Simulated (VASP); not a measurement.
# B2C3 (P6mm) in VASP: notebook

The runs below take B2C3 through single point, relaxation of cell and atoms, with PBE.

Program: VASP 6.6.1. These are calculated values, not measurements. Logs are shortened: lines on timing, memory, paths and dates and some standing lists are left out, and cuts for length are marked.

### Step 1. The cell of the first run

The structure is hexagonal, space group P6mm (No. 183). The conventional cell has a = 2.794 Å, b = 2.794 Å, c = 6.087 Å, α = 90.00°, β = 90.00°, γ = 120.00°. Within 2.1 Å of B (site symmetry 3m) lie 3 B at 1.61 Å and 4 C at 1.74 to 1.80 Å. C (site symmetry 3m) has 3 C at 1.61 Å and 1 B at 1.80 Å within 2.1 Å. Within 2.3 Å of C (site symmetry 6mm) lie 6 B at 1.74 Å.

The cell was generated, and may not be a known phase.

### Step 2. Single point, PBE

Contents of INCAR:

```
PREC = Accurate ; ENCUT = 520
EDIFF = 1E-6 ; ISMEAR = 0
SIGMA = 0.1 ; LREAL = F
LASPH = T ; NELM = 80
ALGO = Normal ; ISIF = 2
LWAVE = F ; LCHARG = F
GGA = PE ; NBANDS = 17
```

Contents of KPOINTS:

```
Automatic mesh
0
Gamma
  6 6 4
```

Contents of POSCAR:

```
B2C3
1.0
    2.7936021591      0.0000000000      0.0000000000
   -1.3968010795      2.4193304378      0.0000000000
    0.0000000000      0.0000000000      6.0870547318
B C
2 3
Direct
    0.3333333333      0.6666666667      0.3587209546
    0.6666666667      0.3333333333      0.3587209546
    0.3333333333      0.6666666667      1.0632818464
    0.6666666667      0.3333333333      1.0632818464
    0.0000000000      0.0000000000      0.4655480881
```

Potentials or basis: VASP PAW PBE potentials, release 64 (B, C).

Launch:

```sh
$ cat potpaw_PBE.64/B/POTCAR potpaw_PBE.64/C/POTCAR > POTCAR
$ mpirun -np 1 vasp_std > vasp.out
```

OUTCAR:

```text
PREC = Accurate
   ENCUT = 520
   EDIFF = 1E-6
   ISMEAR = 0
   LREAL = F
   LASPH = T
   NELM = 80
   ISIF = 2
   GGA = PE

 ion  position               nearest neighbor table
   1  0.333  0.667  0.359-   2 1.61   2 1.61   2 1.61   5 1.74   5 1.74   5 1.74   3 1.80
   2  0.667  0.333  0.359-   1 1.61   1 1.61   1 1.61   5 1.74   5 1.74   5 1.74   4 1.80
   3  0.333  0.667  0.063-   4 1.61   4 1.61   4 1.61   1 1.80
   4  0.667  0.333  0.063-   3 1.61   3 1.61   3 1.61   2 1.80
   5  0.000  0.000  0.466-   1 1.74   2 1.74   1 1.74   2 1.74   2 1.74   1 1.74

  LATTYP: Found a hexagonal cell.
 ALAT       =     2.7936021591
 C/A-ratio  =     2.1789268425

  Lattice vectors:

 A1 = (   2.7936021591,   0.0000000000,   0.0000000000)
 A2 = (  -1.3968010795,   2.4193304378,   0.0000000000)
 A3 = (   0.0000000000,   0.0000000000,   6.0870547318)

Analysis of symmetry for initial positions (statically):
=====================================================================
 Subroutine PRICEL returns:
 Original cell was already a primitive cell.

 Routine SETGRP: Setting up the symmetry group for a
 hexagonal supercell.

 Subroutine GETGRP returns: Found 12 space group operations
 (whereof 12 operations were pure point group operations)
 out of a pool of 24 trial point group operations.

The static configuration has the point symmetry C_6v.

Analysis of symmetry for dynamics (positions and initial velocities):
=====================================================================
 Subroutine PRICEL returns:
 Original cell was already a primitive cell.

 Routine SETGRP: Setting up the symmetry group for a
 hexagonal supercell.

 Subroutine GETGRP returns: Found 12 space group operations
 (whereof 12 operations were pure point group operations)
 out of a pool of 24 trial point group operations.

The dynamic configuration has the point symmetry C_6v.

 Subroutine INISYM returns: Found 12 space group operations
 (whereof 12 operations are pure point group operations),
 and found     1 'primitive' translations

----------------------------------------------------------------------------------------

                                     Primitive cell

  volume of cell :      41.1403

  direct lattice vectors                    reciprocal lattice vectors
     2.793602159  0.000000000  0.000000000     0.357960777  0.206668751  0.000000000
    -1.396801080  2.419330438  0.000000000     0.000000000  0.413337502  0.000000000
     0.000000000  0.000000000  6.087054732     0.000000000  0.000000000  0.164283064

  length of vectors
     2.793602159  2.793602159  6.087054732     0.413337502  0.413337502  0.164283064

  position of ions in fractional coordinates (direct lattice)
     0.333333333  0.666666667  0.358720955
     0.666666667  0.333333333  0.358720955
     0.333333333  0.666666667  0.063281846
     0.666666667  0.333333333  0.063281846
     0.000000000  0.000000000  0.465548088

  ion indices of the primitive-cell ions
   primitive index   ion index
                 1           1
                 2           2
                 3           3
                 4           4
                 5           5

----------------------------------------------------------------------------------------

 KPOINTS: Automatic mesh

Automatic generation of k-mesh.
 Grid dimensions read from file:
 generate k-points for:    6    6    4

 Generating k-lattice:

  Cartesian coordinates                     Fractional coordinates (reciprocal lattice)
     0.059660130  0.034444792  0.000000000     0.166666667 -0.000000000  0.000000000
     0.000000000  0.068889584  0.000000000     0.000000000  0.166666667  0.000000000
     0.000000000  0.000000000  0.041070766     0.000000000  0.000000000  0.250000000

  Length of vectors
     0.068889584  0.068889584  0.041070766

  Shift w.r.t. Gamma in fractional coordinates (k-lattice)
     0.000000000  0.000000000  0.000000000

 Subroutine IBZKPT returns following result:
 ===========================================

 Found     21 irreducible k-points:

 Following reciprocal coordinates:
            Coordinates               Weight
  0.000000  0.000000  0.000000      1.000000
  0.166667  0.000000  0.000000      6.000000
  0.333333  0.000000  0.000000      6.000000
  0.500000  0.000000  0.000000      3.000000
  0.166667  0.166667  0.000000      6.000000
  0.333333  0.166667  0.000000     12.000000
[... 13 lines left out ...]
  0.333333  0.166667  0.500000     12.000000
  0.333333  0.333333  0.500000      2.000000
   k-points           NKPTS =     21   k-points in BZ     NKDIM =     21   number of bands    NBANDS=     17
   number of dos      NEDOS =    301   number of ions     NIONS =      5
   total plane-waves  NPLWV =  27648
   dimension x,y,z NGX =    24 NGY =   24 NGZ =   48
   dimension x,y,z NGXF=    48 NGYF=   48 NGZF=   96
   ions per type =               2   3
   NGX,Y,Z   is equivalent  to a cutoff of  14.28, 14.28, 13.11 a.u.
   NGXF,Y,Z  is equivalent  to a cutoff of  28.56, 28.56, 26.22 a.u.
 SYSTEM =  unknown system
   PREC   = accura    normal or accurate (medium, high low for compatibility)
   ISTART =      0    job   : 0-new  1-cont  2-samecut
   ICHARG =      2    charge: 1-file 2-atom 10-const
   ISPIN  =      1    spin polarized calculation?
   LNONCOLLINEAR =      F non collinear calculations
   LSORBIT =      F    spin-orbit coupling
   LASPH  =      T    aspherical Exc in radial PAW
   ENCUT  =  520.0 eV  38.22 Ry    6.18 a.u.   5.19  5.19 11.32*2*pi/ulx,y,z
   NELM   =     80;   NELMIN=  2; NELMDL= -5     # of ELM steps
   EDIFF  = 0.1E-05   stopping-criterion for ELM
   LREAL  =      F    real-space projection
   EDIFFG = 0.1E-04   stopping-criterion for IOM
   NSW    =      0    number of steps for IOM
   IBRION =     -1    ionic relax: 0-MD 1-quasi-New 2-CG
   NFREE  =      0    steps in history (QN), initial steepest desc. (CG)
   ISIF   =      2    stress and relaxation
   ISYM   =      2    0-nonsym 1-usesym 2-fastsym
   POTIM  = 0.5000    time-step for ionic-motion
   TEBEG  =    0.0;   TEEND  =   0.0 temperature during run
   PSTRESS=    0.0 pullay stress
   NELECT =      18.0000    total number of electrons
   NUPDOWN=      -1.0000    fix difference up-down
   EMIN   =  10.00;   EMAX   =-10.00  energy-range for DOS
   EFERMI =   0.00;   METHOD = LEGACY
   ISMEAR =     0;   SIGMA  =   0.10  broadening in eV -4-tet -1-fermi 0-gaus
   EFERMI_NEDOS =   21; number of points for ismear=-14 and -15
   IALGO  =     38    algorithm
   IMIX   =      4    mixing-type and parameters
     AMIX     =   0.40;   BMIX     =  1.00
     AMIX_MAG =   1.60;   BMIX_MAG =  1.00
  volume/ion in A,a.u.               =       8.23        55.53
  Fermi-wavevector in a.u.,A,eV,Ry     =   1.242825  2.348599 21.015752  1.544614
  Thomas-Fermi vector in A             =   2.377163
   LORBIT       =      0    0 simple, 1 ext, 2 COOP (PROOUT), +10 PAW based schemes
   GGA     = PE    functional components
   LHFCALC =     F    Hartree Fock is set to
   AEXX    =    0.0000 exact exchange contribution
   IVDW    =     0    specifies the selected vdW correction
   LEPSILON=     F    determine dielectric tensor
   LRPA    =     F    only Hartree local field effects (RPA)
 non-spin polarized calculation
 Gauss-broadening in eV      SIGMA  =   0.10
  energy-cutoff  :      520.00
  volume of cell :       41.14
 maximum number of plane-waves:      1122
 NGX is ok and might be reduce to    24

 number of electron      17.9999999 magnetization

 Free energy of the ion-electron system (eV)
  ---------------------------------------------------
  ext. energy  EPLUGINS =         0.00000000
  ---------------------------------------------------
  free energy    TOTEN  =       -33.73058810 eV

  energy without entropy =      -33.72484821  energy(sigma->0) =      -33.72771815

 E-fermi :   5.6561     XC(G=0): -10.5673

 val. band max:        5.6088686707   @ k =   0.1667   0.1667   0.5000
 cond. band min:       6.6922074790   @ k =   0.1667   0.0000   0.0000
 fundamental gap:      1.0833388084
 Fermi energy:         5.6561092698

 k-point     1 :       0.0000    0.0000    0.0000
  band No.  band energies     occupation
      1     -14.8657      2.00000
      2     -11.7090      2.00000
      3      -4.2898      2.00000
      4       0.9677      2.00000
      5       0.9677      2.00000
      6       2.3920      2.00000
[... 9 lines left out ...]
     16      11.7594      0.00000
     17      15.3160      0.00000

 k-point     2 :       0.1667    0.0000    0.0000
  band No.  band energies     occupation
      1     -14.3429      2.00000
      2     -11.2163      2.00000
      3      -3.7218      2.00000
      4      -2.2319      2.00000
      5      -0.9601      2.00000
      6      -0.0816      2.00000
[... 9 lines left out ...]
     16      13.1582      0.00000
     17      14.5304      0.00000

 k-point     3 :       0.3333    0.0000    0.0000
  band No.  band energies     occupation
      1     -12.7990      2.00000
      2      -9.8580      2.00000
      3      -6.2627      2.00000
      4      -3.6854      2.00000
      5      -2.7843      2.00000
      6      -2.0647      2.00000
[... 9 lines left out ...]
     16      15.6944      0.00000
     17      15.8054      0.00000

 k-point     4 :       0.5000    0.0000    0.0000
  band No.  band energies     occupation
      1     -10.6046      2.00000
      2     -10.1401      2.00000
      3      -6.9780      2.00000
      4      -6.5984      2.00000
      5      -3.4161      2.00000
      6      -0.3905      2.00000
[... 9 lines left out ...]
     16      17.2816      0.00000
     17      18.1592      0.00000
[... 283 lines left out ...]
      1     -13.2953      2.00000
      2     -10.3162      2.00000
      3      -4.3230      2.00000
      4      -4.1317      2.00000
      5      -2.3316      2.00000
      6      -1.8368      2.00000
[... 9 lines left out ...]
     16      14.2203      0.00000
     17      15.8720      0.00000

 k-point    20 :       0.3333    0.1667    0.5000
  band No.  band energies     occupation
      1     -11.3030      2.00000
      2      -9.0753      2.00000
      3      -7.2629      2.00000
      4      -5.7787      2.00000
      5      -4.2813      2.00000
      6      -1.7725      2.00000
[... 9 lines left out ...]
     16      15.5041      0.00000
     17      17.5598      0.00000

 k-point    21 :       0.3333    0.3333    0.5000
  band No.  band energies     occupation
      1      -9.5341      2.00000
      2      -8.6402      2.00000
      3      -8.6402      2.00000
      4      -5.6884      2.00000
      5      -5.6884      2.00000
      6      -3.4581      2.00000
[... 9 lines left out ...]
     16      15.1497      0.00000
     17      15.1497      0.00000

------------------------ aborting loop because EDIFF is reached ----------------------------------------

  FORCE on cell =-STRESS in cart. coord.  units (eV):
  Direction    XX          YY          ZZ          XY          YZ          ZX
  --------------------------------------------------------------------------------------
  -------------------------------------------------------------------------------------
  Total        0.0348146      0.0348146      0.0584826      0.0000000     -0.0000000      0.0000000
  in kB        1.3558299      1.3558299      2.2775640      0.0000000     -0.0000000      0.0000000
  external PRESSURE =       1.6630746 kB  Pullay stress =       0.0000000 kB

 VOLUME and BASIS-vectors are now :
 -----------------------------------------------------------------------------
  energy-cutoff  :      520.00
  volume of cell :       41.14
      direct lattice vectors                 reciprocal lattice vectors
     2.793602159  0.000000000  0.000000000     0.357960777  0.206668751  0.000000000
    -1.396801080  2.419330438  0.000000000     0.000000000  0.413337502  0.000000000
     0.000000000  0.000000000  6.087054732     0.000000000  0.000000000  0.164283064

 POSITION                                       TOTAL-FORCE (eV/Angst)
 -----------------------------------------------------------------------------------
     -0.00000      1.61289      2.18355        -0.000000      0.000000      0.011761
      1.39680      0.80644      2.18355         0.000000      0.000000      0.011761
     -0.00000      1.61289      0.38520         0.000000      0.000000     -0.010986
      1.39680      0.80644      0.38520        -0.000000     -0.000000     -0.010986
      0.00000      0.00000      2.83382        -0.000000     -0.000000     -0.001549
 -----------------------------------------------------------------------------------
    total drift:                                0.000000      0.000000      0.000042

  FREE ENERGIE OF THE ION-ELECTRON SYSTEM (eV)
  ---------------------------------------------------
  free  energy   TOTEN  =       -33.7305881003 eV

  energy  without entropy=      -33.7248482074  energy(sigma->0) =      -33.72771815
```

It took 23 s on 1 thread of AMD EPYC 7R43 (Zen 3), shared host; peak memory 0.13 GiB.

Results:

* Free energy: -33.7306 eV
* Pressure: 0.2 GPa
* Largest force: 0.012 eV/Å
* Band gap on the k mesh: zero (bands 9 and 10 overlap by 2.03 eV)

Forces on the atoms (eV/Å):
```
B    0.000  0.000  0.012
B    0.000  0.000  0.012
C    0.000  0.000 -0.011
C    0.000  0.000 -0.011
C    0.000  0.000 -0.002
```

Caveat: the k points lie up to 0.43 Å⁻¹ apart, too coarse for converged energies and pressures of a metal; this functional lacks dispersion, which binds layers or chains, so the pressure and a relaxed spacing across them are unreliable.

(Continued in part 2 of 2.)

The gap in the log of VASP goes by the Fermi energy; the results here count the filled bands.